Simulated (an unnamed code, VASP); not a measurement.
# One calculation of Ni, two programs

The input INCAR:

```
SYSTEM = Ni
  PREC = Accurate
  ENCUT = 520
  EDIFF = 1E-7
  ISMEAR = 0
  SIGMA = 0.15
  LREAL = .FALSE.
  LASPH = .TRUE.
  NELM = 150
  ALGO = Fast
  ISIF = 2
  LWAVE = .FALSE.
  LCHARG = .FALSE.
  ISPIN = 2
  MAGMOM = 0.75
  LORBIT = 11
  LMAXMIX = 4
  GGA = PE
  NBANDS = 15
```

Contents of KPOINTS:

```
Automatic mesh
0
G
  32 32 32
  0 0 0
```

File POSCAR:

```
Ni
1.0
   -0.3812566948      1.5907606923      1.5907606923
    1.5907606923     -0.3812566948      1.5907606923
    1.5907606923      1.5907606923     -0.3812566948
Ni
1
Direct
    0.0000000000      0.0000000000      0.0000000000
```

Input for the unnamed code:

```yaml
crystal:
  lattice:
    - [-0.3812566948, 1.5907606923, 1.5907606923]
    - [1.5907606923, -0.3812566948, 1.5907606923]
    - [1.5907606923, 1.5907606923, -0.3812566948]
  atoms:
    - { symbol: Ni, position: [0.0, 0.0, 0.0], spin: 0.75 }
basis:
  ecutwfc: 420
kpoints:
  mp_grid: { grid: [32, 32, 32] }
hamiltonian:
  xc: pbe
scf:
  occupations: { method: gaussian, width: 0.15 }
output:
  forces: true
  stress: true
  eigenvalues: true
  populations: true
magnetization:
  spin_polarized: true
```

Alike in both runs: task single point; functional PBE; k mesh 32 × 32 × 32; occupations gaussian, width 0.15 eV; collinear spin.

|  | VASP | unnamed code |
| --- | --- | --- |
| version | VASP 6.6.1 | unnamed code |
| potentials or method | VASP PAW PBE potentials, release 64 (Ni) | scalar-relativistic, plane waves, PAW |
| plane-wave cutoff (eV) | 520 | 420 |
| valence electrons in the cell | 10 | 18 |

VASP gave:

```
gap on the k mesh at the Fermi level (eV)                     : none
pressure (GPa)                                                : 15.6
traceless stress, the component that is largest in VASP (GPa) : 14.26
net moment per atom (μB)                                      : 0.00
```

Question: Which values does the unnamed code return?

Answer: gap on the k mesh at the Fermi level (eV): none; pressure (GPa): 15.9; traceless stress, the component that is largest in VASP (GPa): 14.58; net moment per atom (μB): 0.00.

A gap of «none» marks a metal or a gap that the smearing closes. VASP's potentials hold 10 valence electrons a cell and the unnamed code's 18, so a difference there can come from the potentials and not from the codes. The unnamed code's warnings: look outside group, minimisation memory short, seeded moment not kept.

How long it took:

- unnamed code: 267 s of wall time on 1 thread of an Arm Neoverse V2, started by `dft run input.yaml --threads 1 --pin off --max-ram 2560MiB --backend cpu --events-out ev --progress --plain --runs-dir out`.

Each time is that of a single run on a host shared with other jobs, which can slow it. A run may also have computed things that aren't shown. The unnamed code was a development build.
